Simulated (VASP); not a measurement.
Here is a VASP 6.6.1 calculation.

The input POSCAR:

```
BaHfO3
1.0
    4.1770587708      0.0000000000      0.0000000000
    0.0000000000      4.1770587708      0.0000000000
    0.0000000000      0.0000000000      4.2605999463
Ba Hf O
1 1 3
Direct
    0.0000000000      0.0000000000      0.0000000000
    0.5000000000      0.5000000000      0.5000000000
    0.5000000000      0.5000000000      0.0000000000
    0.5000000000      0.0000000000      0.5000000000
    0.0000000000      0.5000000000      0.5000000000
```

INCAR.step1

```
PREC = Accurate
ENCUT = 520
ISMEAR = 0
SIGMA = 0.01
LREAL = False
LASPH = True
NELM = 150
MAGMOM = 0 0 0 0 0 0 0 0 0 0 0 0 0 0 0
LSORBIT = True
GGA_COMPAT = False
LMAXMIX = 4
NBANDS = 53
GGA = PE
ALGO = Normal
EDIFF = 1E-4
LWAVE = True
LCHARG = False
```

File INCAR.step2:

```
PREC = Accurate
ENCUT = 520
EDIFF = 1E-7
ISMEAR = 0
SIGMA = 0.01
LREAL = False
LASPH = True
NELM = 150
ALGO = Normal
ISIF = 2
LWAVE = False
LCHARG = False
MAGMOM = 0 0 0 0 0 0 0 0 0 0 0 0 0 0 0
LORBIT = 11
LSORBIT = True
GGA_COMPAT = False
LORBMOM = True
LMAXMIX = 4
METAGGA = R2SCAN
LMIXTAU = True
NBANDS = 53
ISTART = 1
```

The input KPOINTS:

```
Automatic mesh
0
Gamma
  6 6 6
```

Potentials or basis: VASP PAW PBE potentials, release 64 (Ba_sv, Hf_pv, O).

Command:

```bash
$ cat potpaw_PBE.64/Ba_sv/POTCAR potpaw_PBE.64/Hf_pv/POTCAR potpaw_PBE.64/O/POTCAR > POTCAR
$ cp INCAR.step1 INCAR
$ mpirun -np 1 vasp_ncl > vasp.out
$ cp INCAR.step2 INCAR
$ mpirun -np 1 vasp_ncl > vasp.out
```

(1) Predict the pressure.

(2) Predict the net moment.

Results:

(1) -3.8 GPa.

(2) 0.00 μB per cell.

Caveat: the cell differs from its parent crystal (uniaxial z strain +2.0%); the cell stands under tension; the PAW data sets were made with another functional, which shifts forces and pressure a little.

The r2SCAN single point with spin-orbit coupling behind this (5 atoms in its input) needed 26 min on one MPI rank of virtual AMD Turin. The host was shared with other jobs.
